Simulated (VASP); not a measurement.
Write the native input for VASP 6.6.1 that does the following.

```
Task                   : single point
Functional             : PBE
Potentials or basis    : VASP PAW PBE potentials, release 64 (Zn, Cd, Te)
Cutoff                 : 520 eV
k mesh                 : 6 × 6 × 2
Occupations            : gaussian, width 0.02 eV
Spin                   : no spin polarisation
Dipole correction      : no
Further INCAR settings : ALGO = Normal; EDIFF = 1e-07; NBANDS = 46
```

The structure of ZnCd3Te4 lies in POSCAR:

```
ZnCd3Te4
1.0
    4.7443384381      0.0000000000      0.0000000000
    0.0000000000      4.7443384381      0.0000000000
    0.0000000000      0.0000000000     13.4815259190
Zn Cd Te
1 3 4
Direct
    0.0000000000      0.0000000000      0.0000000000
    0.5000000000      0.5000000000      0.7583298896
    0.0000000000      0.0000000000      0.5000000000
    0.5000000000      0.5000000000      0.2416701104
    0.5000000000      0.0000000000      0.6291925969
    0.0000000000      0.5000000000      0.3708074031
    0.5000000000      0.0000000000      0.1118910702
    0.0000000000      0.5000000000      0.8881089298
```

These files were run (other wordings do the same):

INCAR

```
ALGO     = Normal         # electronic algorithm
EDIFF    = 1E-7           # SCF threshold, eV
ENCUT    = 520            # plane-wave cutoff, eV
GGA      = PE             # functional
ISIF     = 2              # what is computed and relaxed
ISMEAR   = 0              # smearing method
LASPH    = True           # aspherical terms in the spheres
LCHARG   = False          # write CHGCAR
LREAL    = False          # projectors in reciprocal space
LWAVE    = False          # write WAVECAR
NBANDS   = 46             # bands
NELM     = 80             # most SCF steps
PREC     = Accurate       # precision mode
SIGMA    = 0.02           # smearing width, eV
```

KPOINTS

```
k-points
0
Gamma
  6 6 2
```

Potentials or basis: VASP PAW PBE potentials, release 64 (Zn, Cd, Te).

The run is started by

```bash
$ cat potpaw_PBE.64/Zn/POTCAR potpaw_PBE.64/Cd/POTCAR potpaw_PBE.64/Te/POTCAR > POTCAR
$ mpirun -np 1 vasp_std > vasp.out
```

It gave:

| Quantity | Value |
| --- | --- |
| Pressure | -2.7 GPa |
| Largest force | 0.016 eV/Å |
| Band gap on the k mesh | 0.34 eV |

Caveat: semilocal functionals underestimate gaps, and a narrow one can read as zero; spin-orbit coupling is left out, which moves the levels of the heavy elements.

Run time: 5.1 min on 1 thread of Intel Xeon 8481C, with other jobs on the host, peak memory 0.52 GiB.
